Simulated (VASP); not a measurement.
WS2:

```
CELL_PARAMETERS angstrom
3.18000 0.00000 0.00000
-1.59000 2.75396 0.00000
0.00000 0.00000 12.50000
ATOMIC_POSITIONS crystal
W 0.33333 0.66667 0.25000
W 0.66667 0.33333 0.75000
S 0.33333 0.66667 0.62500
S 0.66667 0.33333 0.12500
S 0.33333 0.66667 0.87500
S 0.66667 0.33333 0.37500
```

* Program: VASP 6.6.1
* Task: relaxation of cell and atoms
* Functional: PBEsol
* Potentials or basis: VASP PAW PBE potentials, release 64 (W_sv, S)
* Cutoff: 500 eV
* k mesh: 8 × 8 × 2
* Occupations: gaussian, width 0.05 eV
* Spin: no spin polarisation

At the start: pressure -2.6 GPa; volume 18.24 Å³/atom.

**Question.** Where does the relaxation end?

**Answer.** Over 5 steps the energy falls by 3.9 meV/atom and the volume is 17.92 Å³/atom (-1.8 %); space group P6_3/mmc (No. 194, to 0.1 Å) before and after.

Step by step:
```tsv
step	energy change (eV)	largest force (eV/Å)	pressure (GPa)	volume (Å³)
1	0.0000	0.1322	-2.61	109.47
2	0.0307	0.6330	5.45	104.82
3	-0.0186	0.1475	0.28	107.67
4	-0.0229	0.0787	-0.08	107.46
5	-0.0236	0.0183	0.01	107.52
```

Final structure:
```
W S
1.0
     3.14659    0.00000    0.00000
    -1.57330    2.72503    0.00000
     0.00000    0.00000   12.53895
W S
2 4
Direct
  0.33333 0.66667 0.25000
  0.66667 0.33333 0.75000
  0.33333 0.66667 0.62488
  0.66667 0.33333 0.12488
  0.33333 0.66667 0.87512
  0.66667 0.33333 0.37512
```

Caveat: the PAW data sets were made with another functional, which shifts forces and pressure a little; this functional lacks dispersion, which binds layers or chains, so the pressure and a relaxed spacing across them are unreliable.

Time and hardware: the PBEsol cell relaxation behind this (6 atoms in its input) took 3.4 min of wall time on one MPI rank of Intel Xeon 8481C. Launch command: `mpirun -np 1 vasp_std > vasp.out`. The host was shared with other jobs, which can slow a run.
